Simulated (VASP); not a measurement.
Here is a VASP 6.6.1 calculation.

The input INCAR:

```
PREC = Accurate ; ENCUT = 500
EDIFF = 1E-7 ; ISMEAR = 0
SIGMA = 0.2 ; LREAL = F
LASPH = T ; NELM = 120
ALGO = Normal ; ISIF = 3
LWAVE = F ; LCHARG = F
GGA = PE ; IBRION = 2
NSW = 36 ; EDIFFG = -0.08
GGA_COMPAT = F ; NELMIN = 4
```

Contents of KPOINTS:

```
Automatic mesh
0
Gamma
  4 4 3
```

Contents of POSCAR:

```
Al2Pt
1.0
    4.2464366500      0.0000000000      0.0000000000
   -2.1232183200      3.6775220100      0.0000000000
    0.0000000000      0.0000000000      6.8082970300
Al Pt
4 2
Direct
    0.0000000000      0.0000000000      0.5000000000
    0.3735847400      0.0000000000      0.5000000000
    0.0000000000      0.3735847400      0.5000000000
    0.6264152600      0.6264152600      0.5000000000
    0.0000000000      0.0000000000      0.7786173600
    0.0000000000      0.0000000000      0.2213826400
```

Potentials or basis: VASP PAW PBE potentials, release 64 (Al, Pt).

Command:

```bash
$ cat potpaw_PBE.64/Al/POTCAR potpaw_PBE.64/Pt/POTCAR > POTCAR
$ mpirun -np 1 vasp_std > vasp.out
```

Task: What does it give for the relaxed volume?

Result: 28.80 Å³/atom.

Task: Predict the relaxed cell.

Result: a = 5.325 Å, b = 5.325 Å, c = 7.037 Å, α = 90.00°, β = 90.00°, γ = 120.00°.

Task: Estimate the band gap on the k mesh.

Result: Zero (bands 16 and 17 overlap by 0.68 eV).

Task: Predict the space group after relaxing (to 0.1 Å).

Result: P6/mmm (No. 191).

Step by step:
| step | energy change (eV) | largest force (eV/Å) | pressure (GPa) | volume (Å³) |
| --- | --- | --- | --- | --- |
| 1 | 0.0000 | 23.4666 | 98.19 | 106.32 |
| 2 | -20.6860 | 1.1319 | -4.28 | 370.90 |
| 3 | -21.8176 | 1.1385 | -4.16 | 339.84 |
| 4 | -22.6727 | 1.0911 | -4.24 | 316.00 |
| 5 | -27.2343 | 1.1791 | -3.37 | 193.08 |
| 6 | -26.6445 | 0.6545 | 11.74 | 145.56 |
| 7 | -27.5142 | 1.0789 | -1.44 | 179.52 |
| 8 | -27.6165 | 0.8795 | 0.93 | 169.07 |
| 9 | -27.6111 | 0.9382 | 0.26 | 171.57 |
| 10 | -28.3094 | 0.7142 | 0.47 | 173.91 |
| 11 | -28.3197 | 0.4948 | 0.25 | 173.76 |
| 12 | -28.3536 | 0.3587 | -0.21 | 174.83 |
| 13 | -28.3615 | 0.3464 | -0.51 | 175.65 |
| 14 | -28.3852 | 0.2253 | -0.13 | 174.06 |
| 15 | -28.3938 | 0.0823 | 0.35 | 172.31 |
| 16 | -28.4007 | 0.0463 | 0.01 | 172.79 |

Caveat: the k points lie up to 0.34 Å⁻¹ apart in the final cell, too coarse for converged energies and pressures of a metal; the volume moved by over 15 % at a fixed basis, so the end points are rough; spin-orbit coupling is left out, which moves the levels of the heavy elements; the relaxation stopped at a loose force limit of 0.08 eV/Å, so its end isn't a converged minimum.

Time and hardware: the PBE cell relaxation behind this (6 atoms in its input) took 4.6 min on one MPI rank of Intel Xeon 8259CL. The host was shared, so the time is rough.
